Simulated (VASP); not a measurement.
F, 1 atom in the cell. Symmetry: Pm-3m, No. 221, cubic system. Conventional cell: a = 2.150 Å, b = 2.150 Å, c = 2.150 Å, α = 90.00°, β = 90.00°, γ = 90.00°. F (site symmetry m-3m) has 6 F at 2.15 Å within 2.8 Å.  This cell differs from its parent crystal: volume scaled by 0.9405.

| Property | Result |
| --- | --- |
| Program | VASP 6.6.1 |
| Task | single point |
| Functional | PBE |
| Potentials or basis | VASP PAW PBE potentials, release 64 (F) |
| Cutoff | 520 eV |
| k mesh | 15 × 15 × 15 |
| Occupations | fermi-dirac, width 0.08 eV |
| Spin | no spin polarisation |
| Dipole correction | no |
| Further INCAR settings | ALGO = Normal; EDIFF = 1e-06; NBANDS = 10 |

Potentials or basis: VASP PAW PBE potentials, release 64 (F).

Launch:

```console
$ cat potpaw_PBE.64/F/POTCAR > POTCAR
$ mpirun -np 1 vasp_std > vasp.out
```

Hardware: 1 thread of Intel Xeon 8259CL (shared host).

Q: Estimate the wall time of this run.

A: Run time: 5.4 s on 1 thread of Intel Xeon 8259CL (shared host), peak memory 0.12 GiB. Counts: scf iterations 9, k points 120.
